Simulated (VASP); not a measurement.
HgTe:

```
CELL_PARAMETERS angstrom
0.00000 3.25510 3.25510
3.25510 0.00000 3.25510
3.25510 3.25510 0.00000
ATOMIC_POSITIONS crystal
Hg 0.00000 0.00000 0.00000
Te 0.25000 0.25000 0.25000
```

Base run:

```yaml
Program: VASP 6.6.1
Functional: PBEsol
Potentials_or_basis: VASP PAW PBE potentials, release 64 (Hg, Te)
Cutoff: 500 eV
k_mesh: 6 × 6 × 6
Occupations: fermi-dirac, width 0.05 eV
Spin: no spin polarisation
```

Its results: band gap on the k mesh zero (filled and empty bands touch); pressure 0.2 GPa.

Problem. The run is repeated on the same cell with these changes: functional from PBEsol to r2SCAN; cutoff from 500 eV to 550 eV. What comes out?

Solution. Band gap on the k mesh zero (filled and empty bands touch); pressure 1.4 GPa.

Caveats: semilocal functionals underestimate gaps, and a narrow one can read as zero; the PAW data sets were made with another functional, which shifts forces and pressure a little; spin-orbit coupling is left out, which moves the levels of the heavy elements.

Wall time of the runs with 2 atoms in the input: PBEsol single point, 23 s; r2SCAN single point, 68 s. They ran on one MPI rank of Intel Xeon 8481C. Launch command: `mpirun -np 1 vasp_std > vasp.out`. Each time covers all that its run computed. The hosts were shared, so the times are rough.
